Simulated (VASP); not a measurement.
# ZrB2 (P6/mmm) in VASP: a series of runs

Aim: see how the results for ZrB2 move with the level of theory and the settings. Levels: HSE06, r2SCAN. Tasks: single point.

All numbers are computed with VASP 6.6.1; they aren't measurements. Logs are shortened: lines on timing, memory, paths and dates and some standing lists are left out, and cuts for length are marked.

### Step 1. The cell of the first run

The structure is hexagonal, space group P6/mmm (No. 191). Conventional cell: a = 3.170 Å, b = 3.170 Å, c = 3.533 Å, α = 90.00°, β = 90.00°, γ = 120.00°. Within 3.6 Å of Zr (site symmetry 6/mmm) lie 12 B at 2.54 Å and 8 Zr at 3.17 to 3.53 Å. B (site symmetry -6m2) has 3 B at 1.83 Å within 2.4 Å.

### Step 2. Single point, HSE06

Input file POSCAR:

```
ZrB2
1.0
    3.1700000000      0.0000000000      0.0000000000
   -1.5850000000      2.7453005300      0.0000000000
    0.0000000000      0.0000000000      3.5330000000
Zr B
1 2
Direct
    0.0000000000      0.0000000000      0.0000000000
    0.6666666667      0.3333333333      0.5000000000
    0.3333333333      0.6666666667      0.5000000000
```

Input file INCAR.step1:

```
SYSTEM = ZrB2
PREC = Accurate
ENCUT = 520
EDIFF = 1E-5
ISMEAR = -1
SIGMA = 0.05
LREAL = .FALSE.
LASPH = .TRUE.
NELM = 120
ALGO = Normal
ISIF = 2
LWAVE = .TRUE.
NBANDS = 16
GGA = PE
GGA_COMPAT = .FALSE.
KPAR = 8
```

Input file INCAR.step2:

```
SYSTEM = ZrB2
PREC = Accurate
ENCUT = 520
EDIFF = 1E-6
ISMEAR = -1
SIGMA = 0.05
LREAL = .FALSE.
LASPH = .TRUE.
NELM = 120
ALGO = Normal
ISIF = 2
LWAVE = .FALSE.
LCHARG = .TRUE.
GGA = PE
LHFCALC = .TRUE.
HFSCREEN = 0.2079
PRECFOCK = Normal
LVHAR = .TRUE.
NBANDS = 16
ISTART = 1
GGA_COMPAT = .FALSE.
KPAR = 8
```

Input file KPOINTS:

```
regular mesh
0
G
  6 6 6
  0 0 0
```

Potentials or basis: VASP PAW PBE potentials, release 64 (Zr_sv, B).

Launch:

```bash
> cat potpaw_PBE.64/Zr_sv/POTCAR potpaw_PBE.64/B/POTCAR > POTCAR
> cp INCAR.step1 INCAR
> mpirun -np 8 vasp_std > vasp.out
> cp INCAR.step2 INCAR
> mpirun -np 8 vasp_std > vasp.out
```

OUTCAR:

```text
SYSTEM = ZrB2
   PREC = Accurate
   ENCUT = 520
   EDIFF = 1E-6
   ISMEAR = -1
   LREAL = .FALSE.
   LASPH = .TRUE.
   NELM = 120
   ISIF = 2
   GGA = PE
   LHFCALC = .TRUE.
   HFSCREEN = 0.2079
   PRECFOCK = Normal
   ISTART = 1

 ion  position               nearest neighbor table
   1  0.000  0.000  0.000-   2 2.54   3 2.54   2 2.54   3 2.54   2 2.54   2 2.54   3 2.54   3 2.54
                             2 2.54   2 2.54   3 2.54   3 2.54
   2  0.667  0.333  0.500-   3 1.83   3 1.83   3 1.83   1 2.54   1 2.54   1 2.54   1 2.54   1 2.54
                             1 2.54
   3  0.333  0.667  0.500-   2 1.83   2 1.83   2 1.83   1 2.54   1 2.54   1 2.54   1 2.54   1 2.54
                             1 2.54

  LATTYP: Found a hexagonal cell.
 ALAT       =     3.1700000000
 C/A-ratio  =     1.1145110410

  Lattice vectors:

 A1 = (   3.1700000000,   0.0000000000,   0.0000000000)
 A2 = (  -1.5850000000,   2.7453005300,   0.0000000000)
 A3 = (   0.0000000000,   0.0000000000,   3.5330000000)

Analysis of symmetry for initial positions (statically):
=====================================================================
 Subroutine PRICEL returns:
 Original cell was already a primitive cell.

 Routine SETGRP: Setting up the symmetry group for a
 hexagonal supercell.

 Subroutine GETGRP returns: Found 24 space group operations
 (whereof 24 operations were pure point group operations)
 out of a pool of 24 trial point group operations.

The static configuration has the point symmetry D_6h.

Analysis of symmetry for dynamics (positions and initial velocities):
=====================================================================
 Subroutine PRICEL returns:
 Original cell was already a primitive cell.

 Routine SETGRP: Setting up the symmetry group for a
 hexagonal supercell.

 Subroutine GETGRP returns: Found 24 space group operations
 (whereof 24 operations were pure point group operations)
 out of a pool of 24 trial point group operations.

The dynamic configuration has the point symmetry D_6h.

 Subroutine INISYM returns: Found 24 space group operations
 (whereof 24 operations are pure point group operations),
 and found     1 'primitive' translations

----------------------------------------------------------------------------------------

                                     Primitive cell

  volume of cell :      30.7463

  direct lattice vectors                    reciprocal lattice vectors
     3.170000000  0.000000000  0.000000000     0.315457413  0.182129422  0.000000000
    -1.585000000  2.745300530  0.000000000     0.000000000  0.364258845  0.000000000
     0.000000000  0.000000000  3.533000000     0.000000000  0.000000000  0.283045570

  length of vectors
     3.170000000  3.170000000  3.533000000     0.364258845  0.364258845  0.283045570

  position of ions in fractional coordinates (direct lattice)
     0.000000000  0.000000000  0.000000000
     0.666666667  0.333333333  0.500000000
     0.333333333  0.666666667  0.500000000

  ion indices of the primitive-cell ions
   primitive index   ion index
                 1           1
                 2           2
                 3           3

----------------------------------------------------------------------------------------

 KPOINTS: regular mesh

Automatic generation of k-mesh.
 Grid dimensions read from file:
 generate k-points for:    6    6    6

 Generating k-lattice:

  Cartesian coordinates                     Fractional coordinates (reciprocal lattice)
     0.052576236  0.030354904  0.000000000     0.166666667  0.000000000  0.000000000
     0.000000000  0.060709807  0.000000000     0.000000000  0.166666667  0.000000000
     0.000000000  0.000000000  0.047174262     0.000000000  0.000000000  0.166666667

  Length of vectors
     0.060709807  0.060709807  0.047174262

  Shift w.r.t. Gamma in fractional coordinates (k-lattice)
     0.000000000  0.000000000  0.000000000

 Subroutine IBZKPT returns following result:
 ===========================================

 Found     28 irreducible k-points:

 Following reciprocal coordinates:
            Coordinates               Weight
  0.000000  0.000000  0.000000      1.000000
  0.166667  0.000000  0.000000      6.000000
  0.333333 -0.000000  0.000000      6.000000
  0.500000  0.000000  0.000000      3.000000
  0.166667  0.166667  0.000000      6.000000
  0.333333  0.166667  0.000000     12.000000
[... 16 lines left out ...]
  0.166667  0.000000  0.500000      6.000000
  0.333333 -0.000000  0.500000      6.000000
 [... further k-points ...]
   k-points           NKPTS =     28   k-points in BZ     NKDIM =    216   number of bands    NBANDS=     16
   number of dos      NEDOS =    301   number of ions     NIONS =      3
   total plane-waves  NPLWV =  16128
   dimension x,y,z NGX =    24 NGY =   24 NGZ =   28
   dimension x,y,z NGXF=    48 NGYF=   48 NGZF=   56
   ions per type =               1   2
   NGX,Y,Z   is equivalent  to a cutoff of  12.59, 12.59, 13.18 a.u.
   NGXF,Y,Z  is equivalent  to a cutoff of  25.17, 25.17, 26.35 a.u.
 SYSTEM =  ZrB2
   PREC   = accura    normal or accurate (medium, high low for compatibility)
   ISTART =      1    job   : 0-new  1-cont  2-samecut
   ICHARG =      0    charge: 1-file 2-atom 10-const
   ISPIN  =      1    spin polarized calculation?
   LNONCOLLINEAR =      F non collinear calculations
   LSORBIT =      F    spin-orbit coupling
   LASPH  =      T    aspherical Exc in radial PAW
   ENCUT  =  520.0 eV  38.22 Ry    6.18 a.u.   5.89  5.89  6.57*2*pi/ulx,y,z
   NELM   =    120;   NELMIN=  2; NELMDL=  0     # of ELM steps
   EDIFF  = 0.1E-05   stopping-criterion for ELM
   LREAL  =      F    real-space projection
   EDIFFG = 0.1E-04   stopping-criterion for IOM
   NSW    =      0    number of steps for IOM
   IBRION =     -1    ionic relax: 0-MD 1-quasi-New 2-CG
   NFREE  =      0    steps in history (QN), initial steepest desc. (CG)
   ISIF   =      2    stress and relaxation
   ISYM   =      3    0-nonsym 1-usesym 2-fastsym
   POTIM  = 0.5000    time-step for ionic-motion
   TEBEG  =    0.0;   TEEND  =   0.0 temperature during run
   PSTRESS=    0.0 pullay stress
   NELECT =      18.0000    total number of electrons
   NUPDOWN=      -1.0000    fix difference up-down
   EMIN   =  10.00;   EMAX   =-10.00  energy-range for DOS
   EFERMI =   0.00;   METHOD = LEGACY
   ISMEAR =    -1;   SIGMA  =   0.05  broadening in eV -4-tet -1-fermi 0-gaus
   EFERMI_NEDOS =   21; number of points for ismear=-14 and -15
   IALGO  =     38    algorithm
   IMIX   =      1    mixing-type and parameters
     AMIX     =   0.40;   BMIX     =  1.00
     AMIX_MAG =   1.60;   BMIX_MAG =  1.00
  volume/ion in A,a.u.               =      10.25        69.16
  Fermi-wavevector in a.u.,A,eV,Ry     =   1.369519  2.588016 25.518847  1.875582
  Thomas-Fermi vector in A             =   2.495387
   LORBIT       =      0    0 simple, 1 ext, 2 COOP (PROOUT), +10 PAW based schemes
   GGA     = PE    functional components
   LHFCALC =     T    Hartree Fock is set to
   PRECFOCK=normal    Normal, Fast or Accurate (Low or Medium for compatibility)
   ENCUT4O =  -1.0   cutoff for four orbital integrals eV
   NKREDX  =     1    reduce k-point grid by
   NKREDY  =     1    reduce k-point grid by
   NKREDZ  =     1    reduce k-point grid by
   AEXX    =    0.2500 exact exchange contribution
   HFSCREEN=    0.2079 screening length (either q_TF or 0.3 A-1)
   HFSCREENC=   0.2079 screening length for correlation (either q_TF or 0.3 A-1)
   ENCUTFOCK=  -1.0 apply spherical cutoff to Coloumb kernel
   IVDW    =     0    specifies the selected vdW correction
   LEPSILON=     F    determine dielectric tensor
   LRPA    =     F    only Hartree local field effects (RPA)
 non-spin polarized calculation
  energy-cutoff  :      520.00
  volume of cell :       30.75
 maximum number of plane-waves:       840
 NGX is ok and might be reduce to    24

 number of electron      18.0000000 magnetization

 Free energy of the ion-electron system (eV)
  ---------------------------------------------------
  ext. energy  EPLUGINS =         0.00000000
  ---------------------------------------------------
  free energy    TOTEN  =       -27.91934600 eV

  energy without entropy =      -27.91350395  energy(sigma->0) =      -27.91642497

 E-fermi :  10.2085     XC(G=0): -10.1714

 val. band max:       10.0669356392   @ k =   0.1667   0.1667   0.1667
 cond. band min:      10.2661582437   @ k =   0.1667   0.1667   0.1667
 fundamental gap:      0.1992226045
 Fermi energy:        10.2085421567

 k-point     1 :       0.0000    0.0000    0.0000
  band No.  band energies     occupation
      1     -41.7416      2.00000
      2     -18.5794      2.00000
      3     -17.9521      2.00000
      4     -17.9521      2.00000
      5      -4.0217      2.00000
      6       7.4209      2.00000
[... 8 lines left out ...]
     15      16.2669      0.00000
     16      16.2669      0.00000

 k-point     2 :       0.1667    0.0000    0.0000
  band No.  band energies     occupation
      1     -41.7093      2.00000
      2     -18.5274      2.00000
      3     -18.2356      2.00000
      4     -18.0127      2.00000
      5      -3.4165      2.00000
      6       5.8308      2.00000
[... 8 lines left out ...]
     15      18.1794      0.00000
     16      18.2291      0.00000

 k-point     3 :       0.3333   -0.0000    0.0000
  band No.  band energies     occupation
      1     -41.6441      2.00000
      2     -18.7642      2.00000
      3     -18.4225      2.00000
      4     -18.1307      2.00000
      5      -1.8179      2.00000
      6       3.0956      2.00000
[... 8 lines left out ...]
     15      19.8340      0.00000
     16      21.4907      0.00000

 k-point     4 :       0.5000    0.0000    0.0000
  band No.  band energies     occupation
      1     -41.6112      2.00000
      2     -19.0125      2.00000
      3     -18.3695      2.00000
      4     -18.1883      2.00000
      5       0.2337      2.00000
      6       0.6552      2.00000
[... 8 lines left out ...]
     15      19.1180      0.00000
     16      21.7185      0.00000
[... 324 lines left out ...]
 k-point    22 :       0.0000    0.0000    0.5000
  band No.  band energies     occupation
      1     -41.7197      2.00000
      2     -19.0086      2.00000
      3     -17.9236      2.00000
      4     -17.9236      2.00000
      5      -1.7709      2.00000
      6       2.4329      2.00000
[... 8 lines left out ...]
     15      18.5995      0.00000
     16      21.9492      0.00000

 k-point    23 :       0.1667    0.0000    0.5000
  band No.  band energies     occupation
      1     -41.6877      2.00000
      2     -18.9372      2.00000
      3     -18.1919      2.00000
      4     -17.9784      2.00000
      5      -1.6381      2.00000
      6       3.2942      2.00000
[... 8 lines left out ...]
     15      19.6582      0.00000
     16      21.6009      0.00000

 k-point    24 :       0.3333   -0.0000    0.5000
  band No.  band energies     occupation
      1     -41.6229      2.00000
      2     -18.7911      2.00000
      3     -18.6998      2.00000
      4     -18.0855      2.00000
      5      -1.2286      2.00000
      6       3.7016      2.00000
[... 8 lines left out ...]
     15      20.0369      0.00000
     16      23.2721      0.00000

 [... further k-points ...]
[... 5 lines left out ...]
  --------------------------------------------------------------------------------------
  -------------------------------------------------------------------------------------
  Total       -0.2851821     -0.2851821     -0.5830625      0.0000000     -0.0000000      0.0000000
  in kB      -14.8607269    -14.8607269    -30.3831574      0.0000000     -0.0000000      0.0000000
  external PRESSURE =     -20.0348704 kB  Pullay stress =       0.0000000 kB

 VOLUME and BASIS-vectors are now :
 -----------------------------------------------------------------------------
  energy-cutoff  :      520.00
  volume of cell :       30.75
      direct lattice vectors                 reciprocal lattice vectors
     3.170000000  0.000000000  0.000000000     0.315457413  0.182129422  0.000000000
    -1.585000000  2.745300530  0.000000000     0.000000000  0.364258845  0.000000000
     0.000000000  0.000000000  3.533000000     0.000000000  0.000000000  0.283045570

 POSITION                                       TOTAL-FORCE (eV/Angst)
 -----------------------------------------------------------------------------------
      0.00000      0.00000      0.00000         0.000000      0.000000      0.000000
      1.58500      0.91510      1.76650        -0.000000      0.000000     -0.000000
     -0.00000      1.83020      1.76650         0.000000     -0.000000      0.000000
 -----------------------------------------------------------------------------------
    total drift:                               -0.000000      0.000001     -0.000000

  FREE ENERGIE OF THE ION-ELECTRON SYSTEM (eV)
  ---------------------------------------------------
  free  energy   TOTEN  =       -27.9193460021 eV

  energy  without entropy=      -27.9135039475  energy(sigma->0) =      -27.91642497
```

Wall time 7 min (8 MPI ranks of AMD EPYC 7R43 (Zen 3), shared host); peak memory 0.22 GiB.

Results:

```yaml
Free_energy: -27.9193 eV
Pressure: -2.0 GPa
Band_gap_on_the_k_mesh: zero (bands 9 and 10 overlap by 1.37 eV)
```

Caveat: the k points lie up to 0.38 Å⁻¹ apart, too coarse for converged energies and pressures of a metal; the PAW data sets were made with another functional, which shifts forces and pressure a little.

### Step 3. Single point, r2SCAN

This run uses another cell than the first one, of 9.29 Å³/atom.

Input file POSCAR:

```
ZrB2
1.0
    3.0662403470      0.0000000000      0.0000000000
   -1.5331201735      2.6554420346      0.0000000000
    0.0000000000      0.0000000000      3.4239286146
Zr B
1 2
Direct
    0.0000000000      0.0000000000      0.0000000000
    0.6666666667      0.3333333333      0.5000000000
    0.3333333333      0.6666666667      0.5000000000
```

Input file INCAR.step1:

```
  PREC = Accurate
  ENCUT = 520
  ISMEAR = -1
  SIGMA = 0.05
  LREAL = F
  LASPH = T
  NELM = 80
  NBANDS = 16
  GGA = PE
  ALGO = Normal
  EDIFF = 1E-4
  LWAVE = T
  LCHARG = F
```

Input file INCAR.step2:

```
  PREC = Accurate
  ENCUT = 520
  EDIFF = 1E-6
  ISMEAR = -1
  SIGMA = 0.05
  LREAL = F
  LASPH = T
  NELM = 80
  ALGO = Normal
  ISIF = 2
  LWAVE = F
  LCHARG = T
  METAGGA = R2SCAN
  LMIXTAU = T
  LELF = T
  LVHAR = T
  NBANDS = 16
  ISTART = 1
```

Input file KPOINTS:

```
Automatic mesh
0
Gamma
  10 10 8
```

Potentials or basis: VASP PAW PBE potentials, release 64 (Zr_sv, B).

Launch:

```bash
> cat potpaw_PBE.64/Zr_sv/POTCAR potpaw_PBE.64/B/POTCAR > POTCAR
> cp INCAR.step1 INCAR
> mpirun -np 1 vasp_std > vasp.out
> cp INCAR.step2 INCAR
> mpirun -np 1 vasp_std > vasp.out
```

Wall time 2.1 min (1 thread of Intel Xeon Platinum 8375C at 2.90GHz (Ice Lake), shared host); peak memory 0.17 GiB.

It converged, with:

```
Free energy            : -40.3743 eV
Pressure               : 30.2 GPa
Band gap on the k mesh : zero (bands 9 and 10 overlap by 0.99 eV)
```

Levels at points of the mesh, in eV from the Fermi level:
```csv
k point,band 5,band 6,band 7,band 8,band 9,band 10,band 11,band 12,band 13,band 14
"(0.00, 0.00, 0.00)",-14.00,-2.88,-2.88,-2.81,-2.45,4.19,4.19,5.05,5.05,5.71
"(0.50, 0.00, 0.00)",-9.89,-9.14,-4.43,-3.30,-3.00,2.58,2.83,5.94,6.08,7.53
"(0.00, 0.00, 0.50)",-11.50,-7.58,-0.98,-0.98,0.51,0.51,1.03,1.03,2.31,5.64
"(0.50, 0.00, 0.50)",-11.06,-7.54,-5.16,-4.64,-1.88,4.60,4.85,6.38,7.55,7.78
```

Caveat: the cell stands under pressure; the PAW data sets were made with another functional, which shifts forces and pressure a little.

The gap in the log of VASP goes by the Fermi energy; the results here count the filled bands.